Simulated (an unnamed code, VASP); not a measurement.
## One calculation of Ca, two programs

```
Ca
1.0
     0.00000    4.12074    4.12074
     4.12074    0.00000    4.12074
     4.12074    4.12074    0.00000
Ca
2
Direct
  0.87500 0.87500 0.87500
  0.12500 0.12500 0.12500
```

Change from the starting cell: volume scaled by 0.88, PAW files.

Alike in both runs: task single point; functional PBE; k mesh 10 × 10 × 10; occupations fermi-dirac, width 0.08 eV; no spin polarisation.

|  | VASP | unnamed code |
| --- | --- | --- |
| version | VASP 6.6.1 | unnamed code |
| potentials or method | VASP PAW PBE potentials, release 64 (Ca_sv) | PAW with the unnamed code's default frozen-core files, scalar-relativistic |
| plane-wave cutoff (eV) | 520 | 420 |
| valence electrons in the cell | 20 | 20 |

|  | VASP | unnamed code | unnamed code less VASP |
| --- | --- | --- | --- |
| pressure (GPa) | 0.6 | 0.6 | 0.00 |

Time and hardware:

|  | VASP | unnamed code |
| --- | --- | --- |
| wall time | not given | 6.2 s |
| run on | 1 core | 1 thread |
| processor | Intel Xeon 8259CL | Arm Neoverse V1 |
| launch command | `mpirun -np 1 vasp_std > vasp.out` | `dft run input.yaml --threads 1 --pin off --max-ram 2048MiB --backend cpu --events-out ev --progress --plain --runs-dir out` |

Each time is that of a single run on a host shared with other jobs, which can slow it. A time includes anything else that the run computed. The unnamed code was a development build. These times show the scale of the cost.
